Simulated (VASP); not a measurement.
# Hf7SiO15 (a cell with a defect) in VASP: further runs, part 2 of 2

VASP 6.6.1. Earlier steps stand in the parts before.

### Step 4. Single point, PBE

INCAR reads:

```
SYSTEM = Hf7SiO15
  PREC = Accurate
  ENCUT = 520
  EDIFF = 1E-6
  ISMEAR = -1
  SIGMA = 0.01
  LREAL = .FALSE.
  LASPH = .TRUE.
  NELM = 120
  ALGO = Normal
  ISIF = 2
  LWAVE = .FALSE.
  LCHARG = .TRUE.
  GGA = PE
  LELF = .TRUE.
  LVHAR = .TRUE.
  NBANDS = 99
  GGA_COMPAT = .FALSE.
```

KPOINTS reads:

```
regular mesh
0
G
  1 1 1
  0 0 0
```

POSCAR reads:

```
Hf7SiO15
1.0
   -3.6047748000      3.6047748000      5.2647067900
    3.6047748000     -3.6047748000      5.2647067900
    3.6047748000      3.6047748000     -5.2647067900
Hf Si O
7 1 15
Direct
   -0.0133877760     -0.0012680175      0.4750360550
    0.0444247756      0.5190216908      0.0315611949
    0.4517237799     -0.0161818713     -0.0271186150
   -0.0335499128     -0.0229674209     -0.0359765886
   -0.0163709812      0.5180323052      0.4927504764
    0.4886915649      0.0313151429      0.4818816976
    0.4811046220      0.4876198695     -0.0158745007
    0.5101127364      0.5173711649      0.5166636207
    0.1475333604      0.3187561230      0.8076480950
    0.1395150847      0.8676565487      0.2956340019
    0.6269429475      0.7948979610      0.7729542495
    0.4561031439      0.1425472181      0.8022413772
    0.5974779755      0.4104435455      0.3140015848
    0.9575794126      0.1851231138      0.2903171649
    0.9564123315      0.6360519584      0.7954449748
    0.2354935845      0.4861846956      0.3382388825
    0.1079333558      0.8888470484      0.7113590008
    0.5726734148      0.3920117824      0.6750115153
    0.6680070830      0.9810658905      0.3023371945
    0.3108389621      0.0603588211      0.1814375478
    0.3292869272      0.6430987637      0.8133348580
    0.8369522608      0.1419300642      0.8022743890
    0.8354360333      0.5980537979      0.2204205655
```

Potentials or basis: VASP PAW PBE potentials, release 64 (Hf_pv, Si, O).

On the command line:

```sh
$ cat potpaw_PBE.64/Hf_pv/POTCAR potpaw_PBE.64/Si/POTCAR potpaw_PBE.64/O/POTCAR > POTCAR
$ mpirun -np 1 vasp_gam > vasp.out
```

OUTCAR:

```text
SYSTEM = Hf7SiO15
   PREC = Accurate
   ENCUT = 520
   EDIFF = 1E-6
   ISMEAR = -1
   LREAL = .FALSE.
   LASPH = .TRUE.
   NELM = 120
   ISIF = 2
   GGA = PE

 ion  position               nearest neighbor table
   1  0.987  0.999  0.475-  19 1.97  10 2.01   9 2.04  17 2.06  14 2.31  23 2.40  12 2.79  22 2.85
                             3 3.53   2 3.55   4 3.59   5 3.59   7 3.60   6 3.67   6 3.67   2 3.69
   2  0.044  0.519  0.032-   9 2.03  16 2.09  10 2.09  15 2.12  22 2.37  23 2.43  18 2.83   7 3.38
                             8 3.44   6 3.53   1 3.55   4 3.62   5 3.63   1 3.69   5 3.73   4 3.76
   3  0.452  0.984  0.973-  17 2.06  20 2.10  19 2.11  21 2.11  12 2.11  11 2.33  13 2.56   5 3.42
                             6 3.43   4 3.52   1 3.53   7 3.66   7 3.68   1 3.69   4 3.80
   4  0.966  0.977  0.964-  22 2.00  20 2.06  14 2.11  15 2.12  11 2.15  17 2.37  10 2.63   8 3.36
                             5 3.42   3 3.52   6 3.57   1 3.59   2 3.62   6 3.67   1 3.74   2 3.76
   5  0.984  0.518  0.493-  15 2.04  14 2.05  23 2.11  21 2.14  17 2.22  13 2.37  16 2.57   4 3.42
                             3 3.42   7 3.54   1 3.59   2 3.63   7 3.68   2 3.73   1 3.74   4 3.80
   6  0.489  0.031  0.482-  20 2.02  22 2.16  18 2.17  10 2.18  12 2.20  19 2.20   3 3.43   8 3.44
                             7 3.50   2 3.53   4 3.57   1 3.67   4 3.67   1 3.67   7 3.74   2 3.84
   7  0.481  0.488  0.984-  21 2.01  23 2.11   9 2.11  12 2.12  18 2.44  13 2.48   2 3.38   6 3.50
                             5 3.54   1 3.60   3 3.66   3 3.68   5 3.68   1 3.73   6 3.74
   8  0.510  0.517  0.517-  16 1.68  11 1.70  18 1.71  13 1.73   4 3.36   2 3.44   6 3.44
   9  0.148  0.319  0.808-   2 2.03   1 2.04   7 2.11
  10  0.140  0.868  0.296-   1 2.01   2 2.09   6 2.18   4 2.63
  11  0.627  0.795  0.773-   8 1.70   4 2.15   3 2.33
  12  0.456  0.143  0.802-   3 2.11   7 2.12   6 2.20   1 2.79
  13  0.597  0.410  0.314-   8 1.73   5 2.37   7 2.48   3 2.56
  14  0.958  0.185  0.290-   5 2.05   4 2.11   1 2.31
  15  0.956  0.636  0.795-   5 2.04   2 2.12   4 2.12
  16  0.235  0.486  0.338-   8 1.68   2 2.09   5 2.57
  17  0.108  0.889  0.711-   1 2.06   3 2.06   5 2.22   4 2.37
  18  0.573  0.392  0.675-   8 1.71   6 2.17   7 2.44   2 2.83
  19  0.668  0.981  0.302-   1 1.97   3 2.11   6 2.20
  20  0.311  0.060  0.181-   6 2.02   4 2.06   3 2.10
  21  0.329  0.643  0.813-   7 2.01   3 2.11   5 2.14
  22  0.837  0.142  0.802-   4 2.00   6 2.16   2 2.37   1 2.85
  23  0.835  0.598  0.220-   5 2.11   7 2.11   1 2.40   2 2.43

  LATTYP: Found a body centered tetragonal cell.
 ALAT       =     7.2095496000
 C/A-ratio  =     1.4604814675

  Lattice vectors:

 A1 = (  -3.6047748000,   3.6047748000,   5.2647067900)
 A2 = (   3.6047748000,  -3.6047748000,   5.2647067900)
 A3 = (   3.6047748000,   3.6047748000,  -5.2647067900)

Analysis of symmetry for initial positions (statically):
=====================================================================
 Subroutine PRICEL returns:
 Original cell was already a primitive cell.

 Routine SETGRP: Setting up the symmetry group for a
 body centered tetragonal supercell.

 Subroutine GETGRP returns: Found  1 space group operations
 (whereof  1 operations were pure point group operations)
 out of a pool of 16 trial point group operations.

The static configuration has the point symmetry C_1 .

Analysis of symmetry for dynamics (positions and initial velocities):
=====================================================================
 Subroutine PRICEL returns:
 Original cell was already a primitive cell.

 Routine SETGRP: Setting up the symmetry group for a
 body centered tetragonal supercell.

 Subroutine GETGRP returns: Found  1 space group operations
 (whereof  1 operations were pure point group operations)
 out of a pool of 16 trial point group operations.

[... 105 lines left out ...]
   ions per type =               7   1  15
   NGX,Y,Z   is equivalent  to a cutoff of  12.70, 12.70, 12.70 a.u.
   NGXF,Y,Z  is equivalent  to a cutoff of  25.41, 25.41, 25.41 a.u.
 SYSTEM =  Hf7SiO15
   PREC   = accura    normal or accurate (medium, high low for compatibility)
   ISTART =      0    job   : 0-new  1-cont  2-samecut
   ICHARG =      2    charge: 1-file 2-atom 10-const
   ISPIN  =      1    spin polarized calculation?
   LNONCOLLINEAR =      F non collinear calculations
   LSORBIT =      F    spin-orbit coupling
   LASPH  =      T    aspherical Exc in radial PAW
   ENCUT  =  520.0 eV  38.22 Ry    6.18 a.u.  13.63 13.63 13.63*2*pi/ulx,y,z
   NELM   =    120;   NELMIN=  2; NELMDL= -5     # of ELM steps
   EDIFF  = 0.1E-05   stopping-criterion for ELM
   LREAL  =      F    real-space projection
   EDIFFG = 0.1E-04   stopping-criterion for IOM
   NSW    =      0    number of steps for IOM
   IBRION =     -1    ionic relax: 0-MD 1-quasi-New 2-CG
   NFREE  =      0    steps in history (QN), initial steepest desc. (CG)
   ISIF   =      2    stress and relaxation
   ISYM   =      2    0-nonsym 1-usesym 2-fastsym
   POTIM  = 0.5000    time-step for ionic-motion
   TEBEG  =    0.0;   TEEND  =   0.0 temperature during run
   PSTRESS=    0.0 pullay stress
   NELECT =     164.0000    total number of electrons
   NUPDOWN=      -1.0000    fix difference up-down
   EMIN   =  10.00;   EMAX   =-10.00  energy-range for DOS
   EFERMI =   0.00;   METHOD = LEGACY
   ISMEAR =    -1;   SIGMA  =   0.01  broadening in eV -4-tet -1-fermi 0-gaus
   EFERMI_NEDOS =   21; number of points for ismear=-14 and -15
   IALGO  =     38    algorithm
   IMIX   =      4    mixing-type and parameters
     AMIX     =   0.40;   BMIX     =  1.00
     AMIX_MAG =   1.60;   BMIX_MAG =  1.00
  volume/ion in A,a.u.               =      11.90        80.29
  Fermi-wavevector in a.u.,A,eV,Ry     =   1.380255  2.608304 25.920508  1.905104
  Thomas-Fermi vector in A             =   2.505149
   LORBIT       =      0    0 simple, 1 ext, 2 COOP (PROOUT), +10 PAW based schemes
   GGA     = PE    functional components
   LHFCALC =     F    Hartree Fock is set to
   AEXX    =    0.0000 exact exchange contribution
   IVDW    =     0    specifies the selected vdW correction
   LEPSILON=     F    determine dielectric tensor
   LRPA    =     F    only Hartree local field effects (RPA)
 non-spin polarized calculation
  energy-cutoff  :      520.00
  volume of cell :      273.65
 maximum number of plane-waves:      3684
 NGX is ok and might be reduce to    54
   NGX = 27   NGY = 27   NGZ = 27

 number of electron     163.9999995 magnetization

 Free energy of the ion-electron system (eV)
  ---------------------------------------------------
  ext. energy  EPLUGINS =         0.00000000
  ---------------------------------------------------
  free energy    TOTEN  =      -222.63504282 eV

  energy without entropy =     -222.63504282  energy(sigma->0) =     -222.63504282

 E-fermi :   5.9313     XC(G=0): -11.2601

 val. band max:        5.6326001589   @ k =   0.0000   0.0000   0.0000
 cond. band min:       7.1223552270   @ k =   0.0000   0.0000   0.0000
 fundamental gap:      1.4897550681
 Fermi energy:         5.9313302154

 k-point     1 :       0.0000    0.0000    0.0000
  band No.  band energies     occupation
      1     -26.7693      2.00000
      2     -26.6602      2.00000
      3     -26.6264      2.00000
      4     -26.6192      2.00000
      5     -26.5785      2.00000
      6     -26.5311      2.00000
[... 86 lines left out ...]
     93       8.7337      0.00000
     94       8.8141      0.00000
 [bands above 94 left out]

------------------------ aborting loop because EDIFF is reached ----------------------------------------

  FORCE on cell =-STRESS in cart. coord.  units (eV):
  Direction    XX          YY          ZZ          XY          YZ          ZX
  --------------------------------------------------------------------------------------
  -------------------------------------------------------------------------------------
  Total       -6.6152193      0.0934157     -5.3861533      0.5219844      0.8166785      2.0381344
  in kB      -38.7315049      0.5469406    -31.5354357      3.0561712      4.7815780     11.9330906
  external PRESSURE =     -23.2400000 kB  Pullay stress =       0.0000000 kB

 VOLUME and BASIS-vectors are now :
 -----------------------------------------------------------------------------
  energy-cutoff  :      520.00
  volume of cell :      273.65
      direct lattice vectors                 reciprocal lattice vectors
    -3.604774800  3.604774800  5.264706790     0.000000000  0.138704920  0.094972051
     3.604774800 -3.604774800  5.264706790     0.138704920  0.000000000  0.094972051
     3.604774800  3.604774800 -5.264706790     0.138704920  0.138704920  0.000000000

 POSITION                                       TOTAL-FORCE (eV/Angst)
 -----------------------------------------------------------------------------------
      1.75609      1.66871      7.95133         0.033224      0.057985      0.000388
      1.82459     -1.59704      2.80022        -0.002388      0.068251      0.093457
      5.42510      1.58894      2.43577         0.010787     -0.057799     -0.183413
      3.51323      3.43694      5.15657        -0.035918      0.040141     -0.006890
      0.09788      3.45463      5.31162         0.111236      0.056540      0.038842
      0.08834      3.38581      0.20072         0.074519     -0.084523      0.105729
[... 15 lines left out ...]
      0.38662      5.39742      0.92979        -0.034537      0.014622     -0.047658
     -0.06114      1.65028      6.38645         0.016988      0.008230     -0.072988
 -----------------------------------------------------------------------------------
    total drift:                                0.000018      0.000040      0.000240

  FREE ENERGIE OF THE ION-ELECTRON SYSTEM (eV)
  ---------------------------------------------------
  free  energy   TOTEN  =      -222.6350428241 eV

  energy  without entropy=     -222.6350428241  energy(sigma->0) =     -222.63504282
```

It took 80 s on 1 thread of Intel Xeon 8481C, shared host; peak memory 0.42 GiB.

What came out:

```yaml
Free_energy: -222.6350 eV
Pressure: -2.3 GPa
Largest_force: 0.202 eV/Å
```

Forces in eV/Å, atoms in the order of the input:
```
Hf   0.033  0.058  0.000
Hf  -0.002  0.068  0.093
Hf   0.011 -0.058 -0.183
Hf  -0.036  0.040 -0.007
Hf   0.111  0.057  0.039
Hf   0.075 -0.085  0.106
Hf  -0.075 -0.072 -0.004
Si  -0.022  0.010  0.009
O    0.019 -0.020  0.026
O    0.025  0.012 -0.043
O    0.097  0.038  0.110
O    0.038  0.020  0.018
O   -0.158  0.041  0.053
O    0.021 -0.054  0.012
O    0.028  0.024  0.047
O   -0.019 -0.201  0.006
O   -0.036  0.018  0.044
O   -0.048  0.080 -0.155
O   -0.006 -0.009  0.013
O   -0.057  0.024 -0.061
O    0.019 -0.013 -0.003
O   -0.035  0.015 -0.048
O    0.017  0.008 -0.073
```

Levels at points of the mesh, in eV from the Fermi level:
| k point | band 79 | band 80 | band 81 | band 82 | band 83 | band 84 | band 85 | band 86 |
| --- | --- | --- | --- | --- | --- | --- | --- | --- |
| (0.00, 0.00, 0.00) | -3.27 | -3.05 | -2.79 | -0.30 | 1.19 | 1.75 | 1.86 | 1.96 |

Caveat: the k points lie up to 1.06 Å⁻¹ apart, too coarse for converged energies, forces and pressures; spin-orbit coupling is left out, which moves the levels of the heavy elements.
